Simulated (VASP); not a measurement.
# MgBeS3 (P3m1) in VASP: notebook

The runs below take MgBeS3 through single point, relaxation of shape and atoms at fixed volume, relaxation of cell and atoms, with PBE.

Everything below comes from runs of VASP 6.6.1. Logs are shortened: lines on timing, memory, paths and dates and some standing lists are left out, and cuts for length are marked.

### Step 1. The cell of the first run

Symmetry: P3m1, No. 156, trigonal system. The conventional cell has a = 3.749 Å, b = 3.749 Å, c = 7.459 Å, α = 90.00°, β = 90.00°, γ = 120.00°. Within 3.3 Å of Mg (site symmetry 3m) lie 6 S at 2.51 to 2.59 Å. Be (site symmetry 3m) has 4 S at 1.99 to 2.27 Å within 2.6 Å. Within 2.6 Å of S (site symmetry 3m) lie 1 Be at 1.99 Å and 3 Mg at 2.51 Å. S (site symmetry 3m) has 1 S at 2.11 Å and 3 Mg at 2.59 Å within 2.8 Å. Within 2.8 Å of S (site symmetry 3m) lie 1 S at 2.11 Å and 3 Be at 2.27 Å.

### Step 2. Single point, PBE

INCAR reads:

```
SYSTEM = MgBeS3
PREC = Accurate ; ENCUT = 600
EDIFF = 1E-6 ; ISMEAR = 0
SIGMA = 0.1 ; LREAL = .False.
LASPH = .True. ; NELM = 120
ALGO = Normal ; ISIF = 2
LWAVE = .False. ; LCHARG = .True.
GGA = PE ; LELF = .True.
LVHAR = .True. ; NBANDS = 19
GGA_COMPAT = .False.
```

KPOINTS reads:

```
regular mesh
0
Gamma
  6 6 4
  0 0 0
```

POSCAR reads:

```
MgBeS3
1.0
    3.7486964395      0.0000000000      0.0000000000
   -1.8743482197      3.2464663477      0.0000000000
    0.0000000000      0.0000000000      7.4588368099
Mg Be S
1 1 3
Direct
    0.6666666667      0.3333333333      0.2094351251
    0.3333333333      0.6666666667      0.6451826867
    0.3333333333      0.6666666667      0.3789917163
    0.0000000000      0.0000000000      0.0198508579
    0.0000000000      0.0000000000      0.7365396140
```

Potentials or basis: VASP PAW PBE potentials, release 64 (Mg, Be, S).

The run is started by

```bash
cat potpaw_PBE.64/Mg/POTCAR potpaw_PBE.64/Be/POTCAR potpaw_PBE.64/S/POTCAR > POTCAR
mpirun -np 1 vasp_std > vasp.out
```

OUTCAR:

```text
SYSTEM = MgBeS3
   PREC = Accurate
   ENCUT = 600
   EDIFF = 1E-6
   ISMEAR = 0
   LREAL = .False.
   LASPH = .True.
   NELM = 120
   ISIF = 2
   GGA = PE

 ion  position               nearest neighbor table
   1  0.667  0.333  0.209-   3 2.51   3 2.51   3 2.51   4 2.59   4 2.59   4 2.59
   2  0.333  0.667  0.645-   3 1.99   5 2.27   5 2.27   5 2.27
   3  0.333  0.667  0.379-   2 1.99   1 2.51   1 2.51   1 2.51
   4  0.000  0.000  0.020-   5 2.11   1 2.59   1 2.59   1 2.59
   5  0.000  0.000  0.737-   4 2.11   2 2.27   2 2.27   2 2.27

  LATTYP: Found a hexagonal cell.
 ALAT       =     3.7486964395
 C/A-ratio  =     1.9897148063

  Lattice vectors:

 A1 = (   3.7486964395,   0.0000000000,   0.0000000000)
 A2 = (  -1.8743482197,   3.2464663477,   0.0000000000)
 A3 = (   0.0000000000,   0.0000000000,   7.4588368099)

Analysis of symmetry for initial positions (statically):
=====================================================================
 Subroutine PRICEL returns:
 Original cell was already a primitive cell.

 Routine SETGRP: Setting up the symmetry group for a
 hexagonal supercell.

 Subroutine GETGRP returns: Found  6 space group operations
 (whereof  6 operations were pure point group operations)
 out of a pool of 24 trial point group operations.

The static configuration has the point symmetry C_3v.

Analysis of symmetry for dynamics (positions and initial velocities):
=====================================================================
 Subroutine PRICEL returns:
 Original cell was already a primitive cell.

 Routine SETGRP: Setting up the symmetry group for a
 hexagonal supercell.

 Subroutine GETGRP returns: Found  6 space group operations
 (whereof  6 operations were pure point group operations)
 out of a pool of 24 trial point group operations.

The dynamic configuration has the point symmetry C_3v.

 Subroutine INISYM returns: Found  6 space group operations
 (whereof  6 operations are pure point group operations),
 and found     1 'primitive' translations

----------------------------------------------------------------------------------------

                                     Primitive cell

  volume of cell :      90.7742

  direct lattice vectors                    reciprocal lattice vectors
     3.748696440  0.000000000  0.000000000     0.266759397  0.154013609  0.000000000
    -1.874348220  3.246466348  0.000000000     0.000000000  0.308027219  0.000000000
     0.000000000  0.000000000  7.458836810     0.000000000  0.000000000  0.134069162

  length of vectors
     3.748696440  3.748696439  7.458836810     0.308027219  0.308027219  0.134069162

  position of ions in fractional coordinates (direct lattice)
     0.666666667  0.333333333  0.209435125
     0.333333333  0.666666667  0.645182687
     0.333333333  0.666666667  0.378991716
     0.000000000  0.000000000  0.019850858
     0.000000000  0.000000000  0.736539614

  ion indices of the primitive-cell ions
   primitive index   ion index
                 1           1
                 2           2
                 3           3
                 4           4
                 5           5

----------------------------------------------------------------------------------------

 KPOINTS: regular mesh

Automatic generation of k-mesh.
 Grid dimensions read from file:
 generate k-points for:    6    6    4

 Generating k-lattice:

  Cartesian coordinates                     Fractional coordinates (reciprocal lattice)
     0.044459899  0.025668935  0.000000000     0.166666667  0.000000000  0.000000000
     0.000000000  0.051337870  0.000000000     0.000000000  0.166666667  0.000000000
     0.000000000  0.000000000  0.033517290     0.000000000  0.000000000  0.250000000

  Length of vectors
     0.051337870  0.051337870  0.033517290

  Shift w.r.t. Gamma in fractional coordinates (k-lattice)
     0.000000000  0.000000000  0.000000000

 Subroutine IBZKPT returns following result:
 ===========================================

 Found     24 irreducible k-points:

 Following reciprocal coordinates:
            Coordinates               Weight
  0.000000  0.000000  0.000000      1.000000
  0.166667  0.000000  0.000000      6.000000
  0.333333  0.000000  0.000000      6.000000
  0.500000  0.000000  0.000000      3.000000
  0.166667  0.166667  0.000000      6.000000
  0.333333  0.166667  0.000000     12.000000
[... 16 lines left out ...]
  0.333333  0.166667  0.500000     12.000000
  0.333333  0.333333  0.500000      2.000000
   k-points           NKPTS =     24   k-points in BZ     NKDIM =     24   number of bands    NBANDS=     19
   number of dos      NEDOS =    301   number of ions     NIONS =      5
   total plane-waves  NPLWV =  54000
   dimension x,y,z NGX =    30 NGY =   30 NGZ =   60
   dimension x,y,z NGXF=    60 NGYF=   60 NGZF=  120
   ions per type =               1   1   3
   NGX,Y,Z   is equivalent  to a cutoff of  13.30, 13.30, 13.37 a.u.
   NGXF,Y,Z  is equivalent  to a cutoff of  26.61, 26.61, 26.75 a.u.
 SYSTEM =  MgBeS3
   PREC   = accura    normal or accurate (medium, high low for compatibility)
   ISTART =      0    job   : 0-new  1-cont  2-samecut
   ICHARG =      2    charge: 1-file 2-atom 10-const
   ISPIN  =      1    spin polarized calculation?
   LNONCOLLINEAR =      F non collinear calculations
   LSORBIT =      F    spin-orbit coupling
   LASPH  =      T    aspherical Exc in radial PAW
   ENCUT  =  600.0 eV  44.10 Ry    6.64 a.u.   7.49  7.49 14.90*2*pi/ulx,y,z
   NELM   =    120;   NELMIN=  2; NELMDL= -5     # of ELM steps
   EDIFF  = 0.1E-05   stopping-criterion for ELM
   LREAL  =      F    real-space projection
   EDIFFG = 0.1E-04   stopping-criterion for IOM
   NSW    =      0    number of steps for IOM
   IBRION =     -1    ionic relax: 0-MD 1-quasi-New 2-CG
   NFREE  =      0    steps in history (QN), initial steepest desc. (CG)
   ISIF   =      2    stress and relaxation
   ISYM   =      2    0-nonsym 1-usesym 2-fastsym
   POTIM  = 0.5000    time-step for ionic-motion
   TEBEG  =    0.0;   TEEND  =   0.0 temperature during run
   PSTRESS=    0.0 pullay stress
   NELECT =      22.0000    total number of electrons
   NUPDOWN=      -1.0000    fix difference up-down
   EMIN   =  10.00;   EMAX   =-10.00  energy-range for DOS
   EFERMI =   0.00;   METHOD = LEGACY
   ISMEAR =     0;   SIGMA  =   0.10  broadening in eV -4-tet -1-fermi 0-gaus
   EFERMI_NEDOS =   21; number of points for ismear=-14 and -15
   IALGO  =     38    algorithm
   IMIX   =      4    mixing-type and parameters
     AMIX     =   0.40;   BMIX     =  1.00
     AMIX_MAG =   1.60;   BMIX_MAG =  1.00
  volume/ion in A,a.u.               =      18.15       122.51
  Fermi-wavevector in a.u.,A,eV,Ry     =   1.020693  1.928829 14.174731  1.041813
  Thomas-Fermi vector in A             =   2.154276
   LORBIT       =      0    0 simple, 1 ext, 2 COOP (PROOUT), +10 PAW based schemes
   GGA     = PE    functional components
   LHFCALC =     F    Hartree Fock is set to
   AEXX    =    0.0000 exact exchange contribution
   IVDW    =     0    specifies the selected vdW correction
   LEPSILON=     F    determine dielectric tensor
   LRPA    =     F    only Hartree local field effects (RPA)
 non-spin polarized calculation
 Gauss-broadening in eV      SIGMA  =   0.10
  energy-cutoff  :      600.00
  volume of cell :       90.77
 maximum number of plane-waves:      3066
 NGX is ok and might be reduce to    30

 number of electron      21.9999999 magnetization

 Free energy of the ion-electron system (eV)
  ---------------------------------------------------
  ext. energy  EPLUGINS =         0.00000000
  ---------------------------------------------------
  free energy    TOTEN  =       -21.76757748 eV

  energy without entropy =      -21.76757748  energy(sigma->0) =      -21.76757748

 E-fermi :   4.3009     XC(G=0):  -9.2673

 val. band max:        3.8491165417   @ k =   0.0000   0.0000   0.5000
 cond. band min:       5.3174023380   @ k =   0.0000   0.0000   0.5000
 fundamental gap:      1.4682857963
 Fermi energy:         4.3008824255

 k-point     1 :       0.0000    0.0000    0.0000
  band No.  band energies     occupation
      1     -11.4305      2.00000
      2      -8.3784      2.00000
      3      -7.9341      2.00000
      4      -1.4685      2.00000
      5       0.1105      2.00000
      6       0.8044      2.00000
[... 11 lines left out ...]
     18      11.1058      0.00000
     19      11.1101      0.00000

 k-point     2 :       0.1667    0.0000    0.0000
  band No.  band energies     occupation
      1     -11.3053      2.00000
      2      -8.2364      2.00000
      3      -7.7866      2.00000
      4      -1.4869      2.00000
      5      -0.2268      2.00000
      6       0.1978      2.00000
[... 11 lines left out ...]
     18      10.5951      0.00000
     19      11.5015      0.00000

 k-point     3 :       0.3333    0.0000    0.0000
  band No.  band energies     occupation
      1     -11.0312      2.00000
      2      -7.9255      2.00000
      3      -7.4513      2.00000
      4      -1.7511      2.00000
      5      -1.4243      2.00000
      6      -0.1207      2.00000
[... 11 lines left out ...]
     18      10.9307      0.00000
     19      12.5321      0.00000

 k-point     4 :       0.5000    0.0000    0.0000
  band No.  band energies     occupation
      1     -10.8798      2.00000
      2      -7.7535      2.00000
      3      -7.2565      2.00000
      4      -2.2257      2.00000
      5      -1.6555      2.00000
      6      -0.4468      2.00000
[... 407 lines left out ...]
     18      10.8754      0.00000
     19      11.7298      0.00000

 k-point    23 :       0.3333    0.1667    0.5000
  band No.  band energies     occupation
      1     -10.8752      2.00000
      2      -7.8798      2.00000
      3      -7.1318      2.00000
      4      -2.1172      2.00000
      5      -1.3794      2.00000
      6      -0.5862      2.00000
[... 11 lines left out ...]
     18      11.4668      0.00000
     19      12.0047      0.00000

 k-point    24 :       0.3333    0.3333    0.5000
  band No.  band energies     occupation
      1     -10.8026      2.00000
      2      -7.6613      2.00000
      3      -7.1901      2.00000
      4      -1.8444      2.00000
      5      -1.3807      2.00000
      6      -1.2564      2.00000
[... 11 lines left out ...]
     18      11.5336      0.00000
     19      11.7318      0.00000

------------------------ aborting loop because EDIFF is reached ----------------------------------------

  FORCE on cell =-STRESS in cart. coord.  units (eV):
  Direction    XX          YY          ZZ          XY          YZ          ZX
  --------------------------------------------------------------------------------------
  -------------------------------------------------------------------------------------
  Total       -0.0878131     -0.0878131     -0.2640504     -0.0000000      0.0000000     -0.0000000
  in kB       -1.5499135     -1.5499135     -4.6605281     -0.0000000      0.0000000     -0.0000000
  external PRESSURE =      -2.5867850 kB  Pullay stress =       0.0000000 kB

 VOLUME and BASIS-vectors are now :
 -----------------------------------------------------------------------------
  energy-cutoff  :      600.00
  volume of cell :       90.77
      direct lattice vectors                 reciprocal lattice vectors
     3.748696440  0.000000000  0.000000000     0.266759397  0.154013609  0.000000000
    -1.874348220  3.246466348  0.000000000     0.000000000  0.308027219  0.000000000
     0.000000000  0.000000000  7.458836810     0.000000000  0.000000000  0.134069162

 POSITION                                       TOTAL-FORCE (eV/Angst)
 -----------------------------------------------------------------------------------
      1.87435      1.08216      1.56214        -0.000000     -0.000000     -0.025136
     -0.00000      2.16431      4.81231        -0.000000      0.000000     -0.036177
     -0.00000      2.16431      2.82684         0.000000     -0.000000      0.016600
      0.00000      0.00000      0.14806         0.000000     -0.000000     -0.055412
      0.00000      0.00000      5.49373         0.000000     -0.000000      0.100125
 -----------------------------------------------------------------------------------
    total drift:                                0.000000     -0.000000     -0.000227

  FREE ENERGIE OF THE ION-ELECTRON SYSTEM (eV)
  ---------------------------------------------------
  free  energy   TOTEN  =       -21.7675774752 eV

  energy  without entropy=      -21.7675774752  energy(sigma->0) =      -21.76757748
```

Wall time 73 s (1 thread of Intel Xeon (Emerald Rapids), shared host); peak memory 0.25 GiB.

What came out:

```yaml
Free_energy: -21.7676 eV
Pressure: -0.3 GPa
Largest_force: 0.100 eV/Å
Band_gap_on_the_k_mesh: 1.47 eV
```

Forces on the atoms (eV/Å):
```
Mg   0.000  0.000 -0.025
Be   0.000  0.000 -0.036
S    0.000  0.000  0.017
S    0.000  0.000 -0.055
S    0.000  0.000  0.100
```

A k mesh can miss the band edges.

(Part 1 of 2 ends here.)
